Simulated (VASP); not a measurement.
InGa3P4: single point with PBE

Crystal: InGa3P4.

```
Ga In P
1.0
     3.93231    0.00000    0.00000
     0.00000    3.93654    5.57134
     0.00000   -3.93654    5.57134
Ga In P
3 1 4
Direct
  0.00000 0.99968 0.99968
  0.50000 0.99990 0.50033
  0.50000 0.50033 0.99990
  0.00000 0.49941 0.49941
  0.50000 0.12506 0.12506
  0.00000 0.10998 0.62991
  0.00000 0.62991 0.10998
  0.50000 0.63573 0.63573
```

```yaml
Program: VASP 6.6.1
Task: single point
Functional: PBE
Potentials_or_basis: VASP PAW PBE potentials, release 64 (Ga_d, In_d, P)
Cutoff: 520 eV
k_mesh: 6 × 4 × 4
Occupations: gaussian, width 0.01 eV
Spin: no spin polarisation
Dipole_correction: no
Further_INCAR_settings: ALGO = Normal; EDIFF = 1e-06; NBANDS = 46
```

```
Pressure               : 2.3 GPa
Largest force          : 0.037 eV/Å
Band gap on the k mesh : 1.07 eV
```

Forces in eV/Å, atoms in the order of the input:
```
Ga   0.000  0.000  0.023
Ga   0.000  0.037  0.000
Ga   0.000 -0.037  0.000
In   0.000  0.000 -0.024
P    0.000  0.000  0.001
P    0.000 -0.022 -0.015
P    0.000  0.022 -0.015
P    0.000  0.000  0.030
```

Levels at points of the mesh, in eV from the valence-band top:
```tsv
k point	band 33	band 34	band 35	band 36	band 37	band 38	band 39	band 40
(0.00, 0.00, 0.00)	-1.02	-0.10	-0.09	0.00	1.07	1.37	1.54	1.72
(0.50, 0.00, 0.00)	-3.34	-3.15	-1.41	-1.07	2.70	3.31	4.45	4.51
(0.00, 0.50, 0.00)	-0.89	-0.88	-0.57	-0.46	1.62	2.03	2.18	2.81
(0.50, 0.50, 0.00)	-2.18	-2.15	-1.98	-1.75	2.14	2.15	2.60	2.66
(0.00, 0.50, 0.50)	-1.64	-1.48	-1.41	-0.90	2.04	2.13	2.72	3.10
(0.50, 0.50, 0.50)	-1.37	-1.15	-1.10	-0.96	1.24	1.47	1.62	1.67
```

Wall time 5.5 min on 1 thread of Intel Xeon 8481C, on a shared host, peak memory 0.4 GiB.

Caveat: spin-orbit coupling is left out, which moves the levels of the heavy elements. A k mesh can miss the band edges.
